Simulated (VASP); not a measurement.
# YPtC2N2 (P-1) in VASP: single point with PBE

Aim: the single point of YPtC2N2 with PBE.

Program: VASP 6.6.1. These are calculated values, not measurements. Logs are shortened: lines on timing, memory, paths and dates and some standing lists are left out, and cuts for length are marked.

### Step 1. The cell of the first run

The typed cell holds 6 atoms: a = 3.599 Å, b = 5.790 Å, c = 5.830 Å, α = 119.73°, β = 90.44°, γ = 107.77°.

### Step 2. Single point, PBE

INCAR reads:

```
SYSTEM = YPtC2N2
ALGO = Normal ; EDIFF = 1E-6
ENCUT = 700 ; GGA = PE
GGA_COMPAT = .False. ; ISIF = 2
ISMEAR = 0 ; LASPH = .True.
LCHARG = .False. ; LREAL = .False.
LWAVE = .False. ; NBANDS = 32
NELM = 120 ; PREC = Accurate
SIGMA = 0.1
```

KPOINTS reads:

```
k-points
0
Gamma
  6 4 4
  0 0 0
```

POSCAR reads:

```
YPtC2N2
1.0
    3.5985429210     -0.0126827795      0.0123402126
   -1.7475879417      5.5194673030     -0.0163710489
   -0.0728267695     -3.0412615667      4.9735138397
Y Pt C N
1 1 2 2
Direct
    0.0000000000      0.0000000000      0.5000000000
    0.0000000000      0.0000000000      0.0000000000
    0.7954645200      0.5920765109      0.7961817459
    0.2045354800      0.4079234891      0.2038182541
    0.6670776808      0.3362401870      0.6685508942
    0.3329223192      0.6637598130      0.3314491058
```

Potentials or basis: VASP PAW PBE potentials, release 64 (Y_sv, Pt_sv_GW, C, N).

Launch:

```bash
$ cat potpaw_PBE.64/Y_sv/POTCAR potpaw_PBE.64/Pt_sv_GW/POTCAR potpaw_PBE.64/C/POTCAR potpaw_PBE.64/N/POTCAR > POTCAR
$ mpirun -np 1 vasp_std > vasp.out
```

OUTCAR:

```text
SYSTEM = YPtC2N2
   EDIFF = 1E-6
   ENCUT = 700
   GGA = PE
   ISIF = 2
   ISMEAR = 0
   LASPH = .True.
   LREAL = .False.
   NELM = 120
   PREC = Accurate

 ion  position               nearest neighbor table
   1  0.000  0.000  0.500-   5 2.39   6 2.39   6 2.39   5 2.39   2 2.92   2 2.92
   2  0.000  0.000  0.000-   3 1.92   4 1.92   1 2.92   1 2.92
   3  0.795  0.592  0.796-   5 1.20   2 1.92
   4  0.205  0.408  0.204-   6 1.20   2 1.92
   5  0.667  0.336  0.669-   3 1.20   1 2.39   1 2.39
   6  0.333  0.664  0.331-   4 1.20   1 2.39   1 2.39

  LATTYP: Found a triclinic cell.
 ALAT       =     5.8254875077
 B/A-ratio  =     1.6129990376
 C/A-ratio  =     0.6177313786
 COS(alpha) =     0.0020627777
 COS(beta)  =     0.3066624969
 COS(gamma) =     0.8103126323

  Lattice vectors:

 A1 = (  -1.7781282098,  -2.4655229568,  -4.9694830034)
 A2 = (  -0.0305402681,  -7.9849902598,  -4.9531119545)
 A3 = (  -3.5985429210,   0.0126827795,  -0.0123402126)

Analysis of symmetry for initial positions (statically):
=====================================================================
 Subroutine PRICEL returns:
 Original cell was already a primitive cell.

 Routine SETGRP: Setting up the symmetry group for a
 triclinic supercell.

 Subroutine GETGRP returns: Found  2 space group operations
 (whereof  2 operations were pure point group operations)
 out of a pool of  2 trial point group operations.

The static configuration has the point symmetry S_2 .

Analysis of symmetry for dynamics (positions and initial velocities):
=====================================================================
 Subroutine PRICEL returns:
 Original cell was already a primitive cell.

 Routine SETGRP: Setting up the symmetry group for a
 triclinic supercell.

 Subroutine GETGRP returns: Found  2 space group operations
 (whereof  2 operations were pure point group operations)
 out of a pool of  2 trial point group operations.

The dynamic configuration has the point symmetry S_2 .

 Subroutine INISYM returns: Found  2 space group operations
 (whereof  2 operations are pure point group operations),
 and found     1 'primitive' translations

----------------------------------------------------------------------------------------

                                     Primitive cell
[... 98 lines left out ...]
   NELM   =    120;   NELMIN=  2; NELMDL= -5     # of ELM steps
   EDIFF  = 0.1E-05   stopping-criterion for ELM
   LREAL  =      F    real-space projection
   EDIFFG = 0.1E-04   stopping-criterion for IOM
   NSW    =      0    number of steps for IOM
   IBRION =     -1    ionic relax: 0-MD 1-quasi-New 2-CG
   NFREE  =      0    steps in history (QN), initial steepest desc. (CG)
   ISIF   =      2    stress and relaxation
   ISYM   =      2    0-nonsym 1-usesym 2-fastsym
   POTIM  = 0.5000    time-step for ionic-motion
   TEBEG  =    0.0;   TEEND  =   0.0 temperature during run
   PSTRESS=    0.0 pullay stress
   NELECT =      47.0000    total number of electrons
   NUPDOWN=      -1.0000    fix difference up-down
   EMIN   =  10.00;   EMAX   =-10.00  energy-range for DOS
   EFERMI =   0.00;   METHOD = LEGACY
   ISMEAR =     0;   SIGMA  =   0.10  broadening in eV -4-tet -1-fermi 0-gaus
   EFERMI_NEDOS =   21; number of points for ismear=-14 and -15
   IALGO  =     38    algorithm
   IMIX   =      4    mixing-type and parameters
     AMIX     =   0.40;   BMIX     =  1.00
     AMIX_MAG =   1.60;   BMIX_MAG =  1.00
  volume/ion in A,a.u.               =      16.43       110.86
  Fermi-wavevector in a.u.,A,eV,Ry     =   1.278987  2.416935 22.256518  1.635808
  Thomas-Fermi vector in A             =   2.411498
   LORBIT       =      0    0 simple, 1 ext, 2 COOP (PROOUT), +10 PAW based schemes
   GGA     = PE    functional components
   LHFCALC =     F    Hartree Fock is set to
   AEXX    =    0.0000 exact exchange contribution
   IVDW    =     0    specifies the selected vdW correction
   LEPSILON=     F    determine dielectric tensor
   LRPA    =     F    only Hartree local field effects (RPA)
 non-spin polarized calculation
 Gauss-broadening in eV      SIGMA  =   0.10
  energy-cutoff  :      700.00
  volume of cell :       98.57
 maximum number of plane-waves:      4171
   NGX = 15   NGY = 25   NGZ = 25

 number of electron      47.0000000 magnetization

 Free energy of the ion-electron system (eV)
  ---------------------------------------------------
  ext. energy  EPLUGINS =         0.00000000
  ---------------------------------------------------
  free energy    TOTEN  =       -49.83758106 eV

  energy without entropy =      -49.83551101  energy(sigma->0) =      -49.83654604

 E-fermi :   3.8812     XC(G=0):  -9.7353

 val. band max:        3.7534565375   @ k =   0.5000   0.2500  -0.0000
 cond. band min:       3.8893743356   @ k =   0.1667  -0.0000   0.0000
 fundamental gap:      0.1359177982
 Fermi energy:         3.8811981727

 k-point     1 :       0.0000    0.0000    0.0000
  band No.  band energies     occupation
      1     -95.0977      2.00000
      2     -49.7716      2.00000
      3     -49.1320      2.00000
      4     -48.7913      2.00000
      5     -39.7445      2.00000
      6     -19.9453      2.00000
[... 829 lines left out ...]
     31       8.3136      0.00000
     32       9.2364      0.00000

 [... further k-points ...]

------------------------ aborting loop because EDIFF is reached ----------------------------------------

  FORCE on cell =-STRESS in cart. coord.  units (eV):
  Direction    XX          YY          ZZ          XY          YZ          ZX
  --------------------------------------------------------------------------------------
  -------------------------------------------------------------------------------------
  Total       -0.1114568      0.3446376     -0.0053428     -0.0296807      0.2162382      0.0225074
  in kB       -1.8117296      5.6020803     -0.0868467     -0.4824597      3.5149501      0.3658570
  external PRESSURE =       1.2345013 kB  Pullay stress =       0.0000000 kB

 VOLUME and BASIS-vectors are now :
 -----------------------------------------------------------------------------
  energy-cutoff  :      700.00
  volume of cell :       98.57
      direct lattice vectors                 reciprocal lattice vectors
     3.598542921 -0.012682779  0.012340213     0.278002187  0.088193801  0.058000526
    -1.747587942  5.519467303 -0.016371049     0.000259200  0.181588334  0.111043523
    -0.072826769 -3.041261567  4.973513840    -0.000688922  0.000378899  0.201286694

 POSITION                                       TOTAL-FORCE (eV/Angst)
 -----------------------------------------------------------------------------------
     -0.03641     -1.52063      2.48676         0.000000     -0.000000      0.000000
      0.00000      0.00000      0.00000         0.000000     -0.000000      0.000000
      1.76982      0.83646      3.95994         0.001849      0.235415      0.145851
      0.00830      1.62906      1.00954        -0.001849     -0.235415     -0.145851
      1.76421     -0.18583      3.32777         0.000921     -0.210726     -0.146304
      0.01392      2.65135      1.64171        -0.000921      0.210726      0.146304
 -----------------------------------------------------------------------------------
    total drift:                                0.000000     -0.000000      0.000000

  FREE ENERGIE OF THE ION-ELECTRON SYSTEM (eV)
  ---------------------------------------------------
  free  energy   TOTEN  =       -49.8375810625 eV

  energy  without entropy=      -49.8355110115  energy(sigma->0) =      -49.83654604
```

stdout:

```text
POSCAR found type information on POSCAR Y PtC N
 POSCAR found :  4 types and       6 ions
 scaLAPACK will be used
 LDA part: xc-table for (Slater+PW92), standard interpolation
 POSCAR, INCAR and KPOINTS ok, starting setup
 FFT: planning ... GRIDC
 FFT: planning ... GRID_SOFT
 FFT: planning ... GRID
 WAVECAR not read
 entering main loop
```

It took 6.1 min on 1 thread of AMD EPYC 7R13 (Zen 3), shared host; peak memory 0.46 GiB.

What came out:

```yaml
Free_energy: -49.8376 eV
Pressure: 0.1 GPa
Largest_force: 0.277 eV/Å
Band_gap_on_the_k_mesh: zero (an odd number of electrons rules out a gap without spin polarisation)
```

Forces on the atoms (eV/Å):
```
Y    0.000  0.000  0.000
Pt   0.000  0.000  0.000
C    0.002  0.235  0.146
C   -0.002 -0.235 -0.146
N    0.001 -0.211 -0.146
N   -0.001  0.211  0.146
```

Levels at points of the mesh, in eV from the Fermi level:
| k point | band 21 | band 22 | band 23 | band 24 | band 25 | band 26 |
| --- | --- | --- | --- | --- | --- | --- |
| (0.00, 0.00, 0.00) | -3.16 | -3.07 | -2.65 | -0.31 | 1.14 | 2.18 |
| (0.50, 0.00, 0.00) | -3.64 | -2.84 | -1.03 | 0.39 | 1.44 | 1.54 |
| (0.00, 0.50, 0.00) | -3.43 | -3.19 | -2.64 | 1.18 | 2.02 | 2.22 |
| (0.50, 0.50, 0.00) | -3.65 | -2.84 | -1.03 | 0.40 | 1.42 | 1.55 |
| (0.00, 0.00, 0.50) | -2.97 | -2.89 | -2.48 | -0.70 | 0.85 | 1.09 |
| (0.50, 0.00, 0.50) | -3.10 | -3.00 | -1.14 | -0.95 | 0.40 | 1.69 |
| (0.00, 0.50, 0.50) | -2.97 | -2.91 | -2.48 | -0.68 | 0.85 | 1.09 |
| (0.50, 0.50, 0.50) | -3.11 | -2.99 | -1.14 | -0.94 | 0.45 | 1.65 |

Caveat: spin-orbit coupling is left out, which moves the levels of the heavy elements; an odd number of electrons without spin polarisation forces a metal; a magnetic or distorted state may lie lower.

The gap in the log of VASP goes by the Fermi energy; the results here count the filled bands.